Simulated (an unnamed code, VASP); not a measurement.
LiBBr4 in VASP and in the unnamed code

File INCAR:

```
ALGO = Normal
EDIFF = 1E-6
EDIFFG = -0.04
ENCUT = 600
GGA = PE
IBRION = 2
ISIF = 3
ISMEAR = 0
LASPH = True
LCHARG = False
LREAL = False
LWAVE = False
NELM = 80
NSW = 90
PREC = Accurate
SIGMA = 0.1
```

KPOINTS

```
k-points
0
Gamma
  6 6 2
```

POSCAR

```
LiBBr4
1.0
    4.9167390100      0.0000000000      0.0000000000
   -2.4583695100      4.2580208900      0.0000000000
    0.0000000000      0.0000000000      9.0665916000
Li B Br
1 1 4
Direct
    0.6666666700      0.3333333300      0.5000000000
    0.0000000000      0.0000000000      0.0000000000
    0.6666666700      0.3333333300      0.2936623100
    0.6666666700      0.3333333300      0.7063376900
    0.6666666700      0.3333333300      0.0000000000
    0.3333333300      0.6666666700      0.5000000000
```

Input for the unnamed code:

```yaml
crystal:
  lattice:
    - [4.91673901, 0.0, 0.0]
    - [-2.45836951, 4.25802089, 0.0]
    - [0.0, 0.0, 9.0665916]
  atoms:
    - { symbol: Li, position: [0.66666667, 0.33333333, 0.5] }
    - { symbol: B, position: [0.0, 0.0, 0.0] }
    - { symbol: Br, position: [0.66666667, 0.33333333, 0.29366231] }
    - { symbol: Br, position: [0.66666667, 0.33333333, 0.70633769] }
    - { symbol: Br, position: [0.66666667, 0.33333333, 0.0] }
    - { symbol: Br, position: [0.33333333, 0.66666667, 0.5] }
basis:
  ecutwfc: 420
kpoints:
  mp_grid: { grid: [6, 6, 2] }
hamiltonian:
  xc: pbe
scf:
  occupations: { method: gaussian, width: 0.1 }
  lower_state_search: "off"
output:
  forces: true
  stress: true
  eigenvalues: true
relax:
  adjacent_minimum: "off"
  f_tol: 0.04
  max_steps: 70
  cell: { stress_tol: 0.4 }
```

Alike in both runs: task relaxation of cell and atoms; functional PBE; k mesh 6 × 6 × 2; occupations gaussian, width 0.1 eV; no spin polarisation.

|  | VASP | unnamed code |
| --- | --- | --- |
| version | VASP 6.6.1 | unnamed code |
| potentials or method | VASP PAW PBE potentials, release 64 (Li_sv, B, Br) | scalar-relativistic, plane waves, PAW |
| plane-wave cutoff (eV) | 600 | 420 |
| valence electrons in the cell | 34 | 34 |

```csv
,VASP,unnamed code,unnamed code less VASP
"gap on the k mesh at the Fermi level, each at its own relaxed structure (eV)",1.24,1.30,+0.064
relaxed volume (Å³/atom),32.39,34.39,+2.001
relaxed length of the cell vector where the two differ most in proportion (Å),11.756,12.460,+0.7043
```

One of these differences is far larger than is usual between the two programs; its cause wasn't traced.

Noted on VASP's run: the cutoff is under 1.25 times that of the potentials, so the pressure is a little rough.

Time and hardware:

|  | VASP | unnamed code |
| --- | --- | --- |
| wall time | not given | 29 s |
| run on | 1 core | 1 thread |
| processor | virtual AMD Turin | AMD EPYC 9R45 (Zen 5) |
| launch command | `mpirun -np 1 vasp_std > vasp.out` | `dft run input.yaml --threads 1 --pin off --max-ram 2560MiB --backend cpu --events-out ev --progress --plain --runs-dir out` |

Each run was timed once on a shared host, so it is rough. The unnamed code's time covers its whole relaxation, of 12 steps. The unnamed code was a development build. These times show the scale of the cost.
